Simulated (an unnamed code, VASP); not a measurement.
## WS2: VASP beside the unnamed code

```
CELL_PARAMETERS angstrom
3.18000 0.00000 0.00000
-1.59000 2.75396 0.00000
0.00000 0.00000 12.50000
ATOMIC_POSITIONS crystal
W 0.67041 0.33213 0.74851
W 0.35153 0.67611 0.24816
S 0.65055 0.32885 0.37056
S 0.33238 0.66576 0.86980
S 0.68359 0.34050 0.12215
S 0.35274 0.67578 0.62642
```

Change from the starting cell: atoms moved at random, drawn with an rms of 0.05 Å.

Alike in both runs: task single point; functional PBEsol; k mesh 10 × 10 × 3; occupations fermi-dirac, width 0.05 eV; no spin polarisation.

|  | VASP | unnamed code |
| --- | --- | --- |
| version | VASP 6.6.1 | unnamed code |
| potentials or method | VASP PAW PBE potentials, release 64 (W_sv, S), cutoff 520 eV | all-electron LAPW, scalar-relativistic |

|  | VASP | unnamed code | unnamed code less VASP |
| --- | --- | --- | --- |
| gap on the k mesh at the Fermi level (eV) | 1.08 | 1.07 | -0.012 |
| least direct gap on the mesh (eV) | 1.90 | 1.89 | -0.010 |
| pressure (GPa) | 0.4 | 0.3 | -0.07 |
| traceless stress, the component that is largest in VASP (GPa) | 3.68 | 3.64 | -0.042 |
| rms of the force components (eV/Å) | 0.513 | 0.508 | -0.0050 |

VASP's potentials were made for PBE, not for PBEsol. Atom by atom the forces differ by 0.010 eV/Å (rms over components). The unnamed code ran all-electron here, and VASP with PAW potentials.

Neither program's run includes spin-orbit coupling.

How long it took:

- unnamed code: 294 s of wall time on 4 threads of an Arm Neoverse V1, started by `dft run input.yaml --threads 4 --pin off --max-ram 12288MiB --backend cpu --events-out ev --progress --plain --runs-dir out`.

Each run was timed once on a host shared with other jobs, which can slow it. A time includes anything else that the run computed. The unnamed code was a development build. These times show the scale of the cost.
